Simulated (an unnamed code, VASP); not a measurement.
## Hf: VASP beside the unnamed code

INCAR

```
ALGO = Fast ; EDIFF = 1E-6
EDIFFG = -0.001 ; ENCUT = 600
GGA = CA ; IBRION = 2
ISIF = 3 ; ISMEAR = -1
LASPH = T ; LCHARG = F
LREAL = F ; LWAVE = F
NELM = 60 ; NSW = 80
PREC = Accurate ; SIGMA = 0.15
```

The input KPOINTS:

```
k-points
0
Gamma
  12 12 8
```

File POSCAR:

```
Hf
1.0
    3.1181299126      0.0000000028      0.0000000000
   -1.5590649587      2.7003797152      0.0000000000
    0.0000000000      0.0000000000      4.9468960064
Hf
2
Direct
    0.3333333333      0.6666666667      0.2500000000
    0.6666666667      0.3333333333      0.7500000000
```

Input for the unnamed code:

```yaml
crystal:
  lattice:
    - [3.1181299126, 2.8e-09, 0.0]
    - [-1.5590649587, 2.7003797152, 0.0]
    - [0.0, 0.0, 4.9468960064]
  atoms:
    - { symbol: Hf, position: [0.3333333333, 0.6666666667, 0.25] }
    - { symbol: Hf, position: [0.6666666667, 0.3333333333, 0.75] }
basis:
  ecutwfc: 420
kpoints:
  mp_grid: { grid: [12, 12, 8] }
hamiltonian:
  xc: lda
  pseudopotentials: { kind: paw, paw: { folder: soft_1 } }
scf:
  occupations: { method: fermi_dirac, width: 0.15 }
output:
  forces: true
  stress: true
  eigenvalues: true
relax:
  adjacent_minimum: "off"
  f_tol: 0.001
  max_steps: 60
  cell: { stress_tol: 0.01 }
```

Alike in both runs: task relaxation of cell and atoms; functional LDA; k mesh 12 × 12 × 8; occupations fermi-dirac, width 0.15 eV; no spin polarisation.

|  | VASP | unnamed code |
| --- | --- | --- |
| version | VASP 6.6.1 | unnamed code |
| potentials or method | VASP PAW LDA potentials, release 64 (Hf_pv), cutoff 600 eV | scalar-relativistic, plane waves, PAW |
| valence electrons in the cell | 20 | 52 |

The unnamed code gave:

```
gap on the k mesh at the Fermi level, each at its own relaxed structure (eV) : none
relaxed volume (Å³/atom)                                                     : 20.85
relaxed cell length with the largest relative difference (Å)                 : 3.116
```

Question: What did VASP give for the same quantities?

Answer: gap on the k mesh at the Fermi level, each at its own relaxed structure (eV): none; relaxed volume (Å³/atom): 20.87; relaxed cell length with the largest relative difference (Å): 3.117.

LDA's correlation is that of Perdew and Zunger in VASP and of Perdew and Wang (1992) in the unnamed code. A gap of «none» marks a metal or a gap that the smearing closes. VASP's potentials hold 20 valence electrons a cell and the unnamed code's 52, so a difference there can come from the potentials and not from the codes.

Neither program's run includes spin-orbit coupling.

Cost of the runs:

|  | VASP | unnamed code |
| --- | --- | --- |
| wall time | not given | 6 s |
| run on | 1 core | 4 threads |
| processor | Intel Xeon 6975P-C (Granite Rapids) | Arm Neoverse V2 |
| launch command | `mpirun -np 1 vasp_std > vasp.out` | `dft run input.yaml --threads 4 --pin off --max-ram 10240MiB --backend cpu --events-out ev --progress --plain --runs-dir out` |

Each time is that of a single run on a host shared with other jobs, which can slow it. The unnamed code's time covers its whole relaxation, of 4 steps. The unnamed code was a development build.
